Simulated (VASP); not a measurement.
Input of a VASP 6.6.1 run:

Contents of INCAR:

```
PREC = Accurate
ENCUT = 520
EDIFF = 1E-6
ISMEAR = 0
SIGMA = 0.05
LREAL = False
LASPH = True
NELM = 150
ALGO = Normal
ISIF = 2
LWAVE = False
LCHARG = False
ISPIN = 2
MAGMOM = 7.42 7.42 0 0
LORBIT = 11
LMAXMIX = 6
GGA = PS
NBANDS = 35
```

Contents of KPOINTS:

```
Automatic mesh
0
Gamma
  4 4 4
```

Contents of POSCAR:

```
CmSb
1.0
    2.0868976402     -5.8919050784      0.0000000000
    2.0868976402      5.8919050784      0.0000000000
    0.0000000000      0.0000000000      4.7429983570
Cm Sb
2 2
Direct
    0.8790480088      0.1209519912      0.2500000000
    0.1209519912      0.8790480088      0.7500000000
    0.6140292789      0.3859707211      0.2500000000
    0.3859707211      0.6140292789      0.7500000000
```

Potentials or basis: VASP PAW PBE potentials, release 64 (Cm, Sb).

Launch:

```bash
$ cat potpaw_PBE.64/Cm/POTCAR potpaw_PBE.64/Sb/POTCAR > POTCAR
$ mpirun -np 1 vasp_std > vasp.out
```

Estimate the net moment.

13.97 μB per cell.

Predict the largest force.

0.007 eV/Å.

What does it give for the band gap on the k mesh?

Zero (filled and empty bands overlap).

Stress tensor (GPa, compression positive):
```
-1.94  0.00  0.00
 0.00 -2.10  0.00
 0.00  0.00 -1.99
```

Caveat: the k points lie up to 0.40 Å⁻¹ apart; the magnetic or orbital state may not be the lowest; the PAW data sets were made with another functional, which shifts forces and pressure a little; spin-orbit coupling is left out, which moves the levels of the heavy elements.

Cost: the PBEsol single point behind this (4 atoms in its input) needed 10 min of wall time on one MPI rank of Intel Xeon Platinum 8488C (Sapphire Rapids). The host was shared with other jobs, which can slow a run.
